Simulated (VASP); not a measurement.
Wanted: the native input for a VASP 6.6.1 run.

| Item | Value |
| --- | --- |
| Task | relaxation of cell and atoms |
| Functional | PBE |
| Potentials or basis | VASP PAW PBE potentials, release 64 (Yb, Se) |
| Cutoff | 600 eV |
| k mesh | 8 × 8 × 8 |
| Occupations | gaussian, width 0.1 eV |
| Spin | no spin polarisation |
| Dipole correction | no |
| Further INCAR settings | ALGO = Normal; EDIFF = 1e-06; IBRION = 2; EDIFFG = -0.01; NSW = 100; ISIF = 3 |

The structure of YbSe4 lies in POSCAR:

```
YbSe4
1.0
    5.1759883600      0.0000000000      0.0000000000
    0.0000000000      5.1759883600      0.0000000000
    0.0000000000      0.0000000000      5.1759883600
Yb Se
1 4
Direct
    0.5000000000      0.5000000000      0.5000000000
    0.0000000000      0.0000000000      0.0000000000
    0.5000000000      0.5000000000      0.0000000000
    0.5000000000      0.0000000000      0.5000000000
    0.0000000000      0.5000000000      0.5000000000
```

The input as run:

INCAR

```
  PREC = Accurate
  ENCUT = 600
  EDIFF = 1E-6
  ISMEAR = 0
  SIGMA = 0.1
  LREAL = False
  LASPH = True
  NELM = 100
  ALGO = Normal
  ISIF = 3
  LWAVE = False
  LCHARG = False
  GGA = PE
  IBRION = 2
  NSW = 100
  EDIFFG = -0.01
```

KPOINTS

```
regular mesh
0
Gamma
  8 8 8
```

Potentials or basis: VASP PAW PBE potentials, release 64 (Yb, Se).

Command:

```console
$ cat potpaw_PBE.64/Yb/POTCAR potpaw_PBE.64/Se/POTCAR > POTCAR
$ mpirun -np 1 vasp_std > vasp.out
```

It gave:

The relaxed volume is 30.64 Å³/atom and the relaxed cell is a = 5.351 Å, b = 5.351 Å, c = 5.351 Å, α = 90.00°, β = 90.00°, γ = 90.00°. The space group after relaxing (to 0.05 Å) is Pm-3m (No. 221), the energy gained by relaxing is 31.5 meV/atom and the ionic steps are 7. The pressure after relaxing is 0.0 GPa. The band gap on the k mesh is zero (band 24 reaches 1.04 eV, above the bottom of band 25 at 0.62 eV).

Caveat: spin-orbit coupling is left out, which moves the levels of the heavy elements; without U or exact exchange the f levels are misplaced, which can close gaps and shift moments and volumes.

Wall time 64 min on 1 thread of Intel(R) Xeon(R) Platinum 8488C (Sapphire Rapids), with other jobs on the host, peak memory 0.41 GiB.
